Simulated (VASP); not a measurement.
Write the native input for VASP 6.6.1 that does the following.

| Item | Value |
| --- | --- |
| Task | single point |
| Functional | LDA |
| Potentials or basis | VASP PAW LDA potentials, release 64 (Cr_pv) |
| Cutoff | 520 eV |
| k mesh | 16 × 16 × 16 |
| Occupations | fermi-dirac, width 0.01 eV |
| Spin | no spin polarisation |
| Dipole correction | no |
| Further INCAR settings | ALGO = Normal; EDIFF = 1e-07; NBANDS = 12 |

The structure of Cr lies in POSCAR:

```
Cr
1.0
   -1.3942485114      1.3942485114      1.3942485114
    1.3942485114     -1.3942485114      1.3942485114
    1.3942485114      1.3942485114     -1.3942485114
Cr
1
Direct
    0.0000000000      0.0000000000      0.0000000000
```

One way to write it, as run:

INCAR

```
ALGO     = Normal         # electronic algorithm
EDIFF    = 1E-7           # SCF threshold, eV
ENCUT    = 520            # plane-wave cutoff, eV
ISIF     = 2              # what is computed and relaxed
ISMEAR   = -1             # smearing method
LASPH    = True           # aspherical terms in the spheres
LCHARG   = False          # write CHGCAR
LREAL    = False          # projectors in reciprocal space
LWAVE    = False          # write WAVECAR
NBANDS   = 12             # bands
NELM     = 100            # most SCF steps
PREC     = Accurate       # precision mode
SIGMA    = 0.01           # smearing width, eV
```

KPOINTS

```
k-points
0
Gamma
  16 16 16
```

Potentials or basis: VASP PAW LDA potentials, release 64 (Cr_pv).

Command:

```console
$ cat potpaw_LDA.64/Cr_pv/POTCAR > POTCAR
$ mpirun -np 1 vasp_std > vasp.out
```

It gave:

* Pressure: 0.0 GPa
* Band gap on the k mesh: zero (band 6 reaches 14.42 eV, above the bottom of band 7 at 10.72 eV)

Caveat: the run has no spin polarisation.

Wall time 8.4 s on 1 thread of Intel(R) Xeon(R) Platinum 8488C (Sapphire Rapids), with other jobs on the host, peak memory 0.12 GiB.
